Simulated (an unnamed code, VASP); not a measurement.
**Ga2BAs3: VASP beside the unnamed code**

```
Ga B As
1.0
     3.53865    0.00000    0.00000
     0.00000    3.53865    0.00000
     0.00000    0.00000   11.20517
Ga B As
2 1 3
Direct
  0.00000 0.00000 0.33344
  0.00000 0.00000 0.66656
  0.00000 0.00000 0.00000
  0.50000 0.50000 0.17872
  0.50000 0.50000 0.50000
  0.50000 0.50000 0.82128
```

Change from the starting cell: species swapped into the Pr3MgAl2 type (P4/mmm, No. 123).

Alike in both runs: task single point; functional PBE; k mesh 6 × 6 × 2; occupations gaussian, width 0.1 eV; no spin polarisation.

```csv
,VASP,unnamed code
version,VASP 6.6.1,unnamed code
potentials or method,"VASP PAW PBE potentials, release 64 (Ga_d, B, As)","scalar-relativistic, plane waves, PAW"
plane-wave cutoff (eV),520,420
valence electrons in the cell,44,74
```

The unnamed code gave:

```
gap on the k mesh at the Fermi level (eV)                     : none
pressure (GPa)                                                : -9.9
traceless stress, the component that is largest in VASP (GPa) : -0.27
rms of the force components (eV/Å)                            : 0.103
```

Task: Estimate VASP's values.

Result: gap on the k mesh at the Fermi level (eV): none; pressure (GPa): -9.9; traceless stress, the component that is largest in VASP (GPa): -0.26; rms of the force components (eV/Å): 0.104.

Atom by atom the forces differ by 0.001 eV/Å (rms over components). A gap of «none» marks a metal or a gap that the smearing closes. The functional is the same, so the differences come from potentials, cutoffs and numerics. VASP's potentials hold 44 valence electrons a cell and the unnamed code's 74, so a difference there can come from the potentials and not from the codes.

Run times:

- unnamed code: 13 s of wall time on 1 thread of an Intel Xeon at 2.7 GHz, started by `dft run input.yaml --threads 1 --pin off --max-ram 2560MiB --backend cpu --events-out ev --progress --plain --runs-dir out`.

Each time is that of a single run on a host shared with other jobs, which can slow it. A run may also have computed things that aren't shown. The unnamed code was a development build. These times show the scale of the cost.
